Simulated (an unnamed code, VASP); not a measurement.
# One calculation of Be2ZnTe2O, two programs

File INCAR:

```
SYSTEM = Be2ZnTe2O
PREC = Accurate
ENCUT = 600
EDIFF = 1E-6
ISMEAR = 0
SIGMA = 0.1
LREAL = .False.
LASPH = .True.
NELM = 100
ALGO = Normal
ISIF = 3
LWAVE = .False.
LCHARG = .False.
GGA = PE
IBRION = 2
NSW = 100
EDIFFG = -0.01
```

File KPOINTS:

```
Automatic mesh
0
Gamma
  10 10 10
  0 0 0
```

Contents of POSCAR:

```
Be2ZnTe2O
1.0
   -2.4688814563      2.4688814563      5.2913199968
    2.4688814563     -2.4688814563      5.2913199968
    2.4688814563      2.4688814563     -5.2913199968
Be Zn Te O
2 1 2 1
Direct
    0.7500000000      0.2500000000      0.5000000000
    0.2500000000      0.7500000000      0.5000000000
    0.5000000000      0.5000000000      0.0000000000
    0.1946813459      0.1946813459      0.0000000000
    0.8053186541      0.8053186541      0.0000000000
    0.0000000000      0.0000000000      0.0000000000
```

Input for the unnamed code:

```yaml
crystal:
  lattice:
    - [-2.4688814563, 2.4688814563, 5.2913199968]
    - [2.4688814563, -2.4688814563, 5.2913199968]
    - [2.4688814563, 2.4688814563, -5.2913199968]
  atoms:
    - { symbol: Be, position: [0.75, 0.25, 0.5] }
    - { symbol: Be, position: [0.25, 0.75, 0.5] }
    - { symbol: Zn, position: [0.5, 0.5, 0.0] }
    - { symbol: Te, position: [0.1946813459, 0.1946813459, 0.0] }
    - { symbol: Te, position: [0.8053186541, 0.8053186541, 0.0] }
    - { symbol: O, position: [0.0, 0.0, 0.0] }
basis:
  ecutwfc: 420
kpoints:
  mp_grid: { grid: [10, 10, 10] }
hamiltonian:
  xc: pbe
scf:
  occupations: { method: gaussian, width: 0.1 }
output:
  forces: true
  stress: true
  eigenvalues: true
  write_density: true
  write_potential: true
  elf: true
  volumetric_format: npy
relax:
  adjacent_minimum: "off"
  f_tol: 0.01
  max_steps: 80
  cell: { stress_tol: 0.05 }
```

Alike in both runs: task relaxation of cell and atoms; functional PBE; k mesh 10 × 10 × 10; occupations gaussian, width 0.1 eV; no spin polarisation.

|  | VASP | unnamed code |
| --- | --- | --- |
| version | VASP 6.6.1 | unnamed code |
| potentials or method | VASP PAW PBE potentials, release 64 (Be, Zn, Te, O) | scalar-relativistic, plane waves, PAW |
| plane-wave cutoff (eV) | 600 | 420 |
| valence electrons in the cell | 34 | 54 |

The unnamed code gave:

* gap on the k mesh at the Fermi level, each at its own relaxed structure (eV): none
* relaxed volume (Å³/atom): 21.39
* relaxed length of the cell vector where the two differ most in proportion (Å): 6.292

Question: Which values does VASP return?

Answer: gap on the k mesh at the Fermi level, each at its own relaxed structure (eV): none; relaxed volume (Å³/atom): 21.39; relaxed length of the cell vector where the two differ most in proportion (Å): 6.290.

A gap of «none» marks a metal or a gap that the smearing closes. VASP's potentials hold 34 valence electrons a cell and the unnamed code's 54, so a difference there can come from the potentials and not from the codes.

Spin-orbit coupling is off throughout.

Cost of the runs:

|  | unnamed code | VASP |
| --- | --- | --- |
| wall time | 180 s | not given |
| run on | 1 thread | 1 core |
| processor | Intel Xeon Platinum 8259CL (Skylake/Cascade Lake) | Intel Xeon Platinum 8259CL (Skylake/Cascade Lake) |
| launch command | `dft run input.yaml --threads 1 --pin off --max-ram 2560MiB --backend cpu --events-out ev --progress --plain --runs-dir out` | `mpirun -np 1 vasp_std > vasp.out` |

Each time is that of a single run on a shared host, so it is rough. The unnamed code's time covers its whole relaxation, of 7 steps. The unnamed code was a development build. These times show the scale of the cost.
